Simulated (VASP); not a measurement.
Tl3BiO4:

```
Tl Bi O
1.0
     5.26839   -0.07113    0.02125
    -0.07113    5.03637    0.00705
     0.02125    0.00705    5.16406
Tl Bi O
3 1 4
Direct
  0.47385 0.49779 0.97848
  0.50668 0.99911 0.50301
  0.01770 0.45517 0.50345
  0.05805 0.04093 0.00257
  0.47367 0.48395 0.48833
  0.93950 0.03878 0.46277
  0.98262 0.45462 0.02386
  0.54791 0.02965 0.03752
```

```yaml
Program: VASP 6.6.1
Task: relaxation of cell and atoms
Functional: PBE
Potentials_or_basis: VASP PAW PBE potentials, release 64 (Tl_d, Bi_d, O)
Cutoff: 600 eV
k_mesh: 4 × 4 × 4
Occupations: gaussian, width 0.2 eV
Spin: no spin polarisation
```

At the start: pressure 5.9 GPa; volume 17.12 Å³/atom.

**Question.** Where does the relaxation end?

**Answer.** Over 63 steps the energy falls by 225.2 meV/atom and the volume is 19.09 Å³/atom (+11.5 %); space group P1 (No. 1, to 0.1 Å) before, Cm (No. 8, to 0.1 Å).

The path:
| step | energy change (eV) | largest force (eV/Å) | pressure (GPa) | volume (Å³) |
| --- | --- | --- | --- | --- |
| 1 | 0.0000 | 2.6354 | 5.89 | 136.99 |
| 3 | -0.6512 | 1.7903 | -3.65 | 149.49 |
| 5 | -1.2919 | 0.8997 | 2.86 | 141.39 |
| 7 | -1.4507 | 0.6772 | 0.74 | 146.01 |
| 9 | -1.6037 | 0.4865 | -0.88 | 151.14 |
| 11 | -1.6590 | 0.8094 | 1.32 | 148.88 |
| 13 | -1.6966 | 0.2205 | -0.18 | 150.49 |
| 15 | -1.7070 | 0.1281 | -0.14 | 150.21 |
| 17 | -1.7154 | 0.3384 | 0.73 | 148.76 |
| 19 | -1.7209 | 0.1163 | -0.06 | 150.04 |
| 21 | -1.7239 | 0.0618 | -0.17 | 150.22 |
| 23 | -1.7265 | 0.1116 | 0.18 | 149.54 |
| 25 | -1.7283 | 0.0687 | 0.20 | 149.37 |
| 27 | -1.7326 | 0.1572 | 0.01 | 149.37 |
| 29 | -1.7397 | 0.5161 | -0.13 | 149.65 |
| 31 | -1.7433 | 0.3549 | -0.04 | 149.57 |
| 33 | -1.7531 | 0.2114 | 0.60 | 149.45 |
| 35 | -1.7647 | 0.1669 | 0.13 | 151.35 |
| 37 | -1.7796 | 0.2362 | -0.30 | 152.45 |
| 39 | -1.7814 | 0.3478 | -0.49 | 152.96 |
| 41 | -1.7879 | 0.1018 | 0.16 | 152.46 |
| 43 | -1.7913 | 0.1125 | -0.08 | 152.95 |
| 45 | -1.7917 | 0.1694 | -0.18 | 153.18 |
| 47 | -1.7956 | 0.0928 | -0.12 | 152.98 |
| 49 | -1.7961 | 0.0958 | -0.08 | 152.88 |
| 51 | -1.7973 | 0.0851 | 0.22 | 152.52 |
| 53 | -1.7993 | 0.0645 | -0.10 | 153.16 |
| 55 | -1.8003 | 0.0596 | -0.03 | 152.91 |
| 57 | -1.8008 | 0.0533 | 0.12 | 152.63 |
| 59 | -1.8012 | 0.0492 | -0.05 | 152.84 |
| 61 | -1.8016 | 0.0334 | 0.01 | 152.76 |
| 63 | -1.8017 | 0.0211 | 0.04 | 152.76 |

Final structure:
```yaml
crystal:
  lattice:
    - [5.07962, 0.07099, -0.01706]
    - [0.04316, 5.91264, -0.05874]
    - [-0.03186, -0.07011, 5.08756]
  atoms:
    - { symbol: Tl, position: [0.49121, 0.49223, 0.00869] }
    - { symbol: Tl, position: [0.48795, 0.97398, 0.51054] }
    - { symbol: Tl, position: [0.99394, 0.49110, 0.51124] }
    - { symbol: Bi, position: [0.97741, 0.01930, 0.02139] }
    - { symbol: O, position: [0.49306, 0.55116, 0.50902] }
    - { symbol: O, position: [0.99400, 0.05100, 0.44821] }
    - { symbol: O, position: [0.01242, 0.36873, 0.98868] }
    - { symbol: O, position: [0.55001, 0.05250, 0.00221] }
```

Caveat: a cell axis changed by over 15 % at a fixed basis, so the end point is rough.

Time and hardware: the PBE cell relaxation behind this (8 atoms in its input) took 1.9 h of wall time on one MPI rank of AMD EPYC 9R45 (Zen 5). Command: `mpirun -np 1 vasp_std > vasp.out`. The host was shared, so the time is rough.
